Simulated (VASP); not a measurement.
# BN: single point with PBEsol

BN:

```xyz
12
Lattice="1.8026 -1.8026 0.0000 1.8026 0.0000 -1.8026 7.8113 7.0602 6.7598" Properties=species:S:1:pos:R:3 pbc="T T T"
B     2.8539    1.0513    1.0513
B     2.8539   -0.7513   -0.7513
B     2.8539    2.8539    2.8539
B     6.4591    4.6565    4.6565
B     6.4591    2.8539    2.8539
B     8.2617    6.4591    4.6565
N     5.5578    1.9526    1.9526
N     5.5578    0.1500    0.1500
N     5.5578    3.7552    3.7552
N     9.1630    5.5578    5.5578
N     5.5578    5.5578    5.5578
N     1.9526    0.1500    0.1500
```

This cell differs from its parent crystal: the part above a cut slid along it.

```yaml
Program: VASP 6.6.1
Task: single point
Functional: PBEsol
Potentials_or_basis: VASP PAW PBE potentials, release 64 (B, N)
Cutoff: 600 eV
k_mesh: 10 × 10 × 2
Occupations: gaussian, width 0.05 eV
Spin: no spin polarisation
```

- Pressure: 1.2 GPa
- Largest force: 3.690 eV/Å
- Band gap on the k mesh: 2.81 eV (least direct gap 3.98 eV)

Forces on the atoms (eV/Å):
```
B   -0.068  0.316  0.262
B   -2.155  0.703  1.891
B    0.051  0.075  0.079
B    0.036  0.070  0.083
B    0.063  0.067  0.069
B    0.121 -0.379 -0.026
N   -0.069 -0.066 -0.067
N   -0.103 -0.049 -0.035
N   -0.049 -0.074 -0.084
N    2.217 -1.537 -2.518
N    0.088 -0.207 -0.315
N   -0.132  1.080  0.660
```

Stress tensor (GPa, compression positive):
```
-17.01  -2.38   1.92
 -2.38  10.69  12.56
  1.92  12.56   9.99
```

Levels at points of the mesh, in eV from the valence-band top:
| k point | band 21 | band 22 | band 23 | band 24 | band 25 | band 26 | band 27 | band 28 |
| --- | --- | --- | --- | --- | --- | --- | --- | --- |
| (0.00, 0.00, 0.00) | -0.96 | -0.65 | -0.56 | 0.00 | 6.84 | 7.92 | 8.21 | 8.55 |
| (0.50, 0.00, 0.00) | -3.57 | -3.23 | -2.71 | -1.60 | 3.45 | 5.27 | 5.45 | 7.09 |
| (0.00, 0.50, 0.00) | -3.44 | -3.33 | -2.66 | -1.17 | 2.81 | 5.00 | 5.40 | 7.56 |
| (0.50, 0.50, 0.00) | -3.41 | -3.28 | -2.68 | -2.45 | 3.99 | 4.94 | 5.71 | 6.45 |
| (0.00, 0.00, 0.50) | -0.99 | -0.68 | -0.56 | -0.41 | 6.85 | 7.99 | 8.33 | 8.55 |
| (0.50, 0.00, 0.50) | -3.41 | -3.01 | -2.66 | -1.76 | 3.86 | 4.31 | 6.28 | 6.81 |
| (0.00, 0.50, 0.50) | -3.28 | -2.96 | -2.69 | -1.27 | 3.03 | 4.29 | 6.48 | 6.56 |
| (0.50, 0.50, 0.50) | -3.41 | -3.03 | -2.76 | -2.62 | 4.27 | 4.64 | 5.61 | 6.85 |

Run time: 3.9 min on 1 thread of Oxide Virtual Turin-like Processor, on a shared host, peak memory 0.31 GiB.

Caveat: the cell differs from its parent crystal (the part above a cut slid along it); the stress differs along the axes, from -17 to 11 GPa; the PAW data sets were made with another functional, which shifts forces and pressure a little. A k mesh can miss the band edges.
